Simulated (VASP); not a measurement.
A run of VASP 6.6.1 is set up as follows.

File INCAR:

```
SYSTEM = LaZn4Ge2
  ALGO = Normal
  EDIFF = 1E-6
  ENCUT = 520
  GGA = PE
  ISIF = 2
  ISMEAR = 1
  LASPH = .True.
  LCHARG = .True.
  LELF = .True.
  LREAL = Auto
  LUSENCCL = .False.
  LVHAR = .True.
  LWAVE = .False.
  NBANDS = 146
  NELM = 100
  PREC = Accurate
  SIGMA = 0.15
```

The input KPOINTS:

```
k-points
0
Gamma
  2 2 2
  0 0 0
```

POSCAR

```
LaZn4Ge2
1.0
    7.7724195400      0.0000008900      0.0000000000
   -3.8862090000      6.7311132200      0.0000000000
    0.0000000000      0.0000000000      8.3676900000
Zn Ge La
12 6 3
Direct
    0.1993260362      0.0117442420     -0.0055980802
    0.8114771305      0.8012391267     -0.0056081188
   -0.0112126343      0.1890142044     -0.0056428955
    0.7743946112      0.0152984072      0.2497554283
    0.2393143584      0.2258449290      0.2497554283
   -0.0144915343      0.7610475185      0.2497560259
    0.1993247390      0.0117421621      0.5051098929
    0.8114758492      0.8012401666      0.5051196925
   -0.0112119167      0.1890143530      0.5051527961
    0.7075372046      0.0049011760      0.7497535162
    0.2964535611      0.2929614570      0.7497537552
   -0.0044563224      0.7040322825      0.7497545918
    0.3462078415     -0.0563048482      0.2497550698
    0.5966193912      0.6547275800      0.2497549503
    0.0566576036      0.4038773173      0.2497544723
    0.3755544668      0.0064064686      0.7497556673
    0.6299022734      0.6249035341      0.7497555478
   -0.0059745955      0.3705762960      0.7497549503
    0.3331349929      0.6672793276     -0.0117707515
    0.6663678017      0.3342324417      0.2497555478
    0.3331345870      0.6672790305      0.5112799351
```

Potentials or basis: VASP PAW PBE potentials, release 64 (Zn, Ge_d, La).

Launch:

```bash
$ cat potpaw_PBE.64/Zn/POTCAR potpaw_PBE.64/Ge_d/POTCAR potpaw_PBE.64/La/POTCAR > POTCAR
$ mpirun -np 1 vasp_std > vasp.out
```

Task: What does it give for the pressure?

Result: 2.6 GPa.

Task: Predict the largest force.

Result: 0.060 eV/Å.

Stress tensor (GPa, compression positive):
```
3.68 0.00 0.00
0.00 3.70 0.00
0.00 0.00 0.56
```

Caveat: the k points lie up to 0.47 Å⁻¹ apart, too coarse for converged energies and pressures of a metal.

Cost: the PBE single point behind this (21 atoms in its input) needed 5.5 min on one NVIDIA H100 GPU, with one MPI rank of Intel Xeon Platinum 8481C (Sapphire Rapids). The host and GPU were shared, so the time is rough.
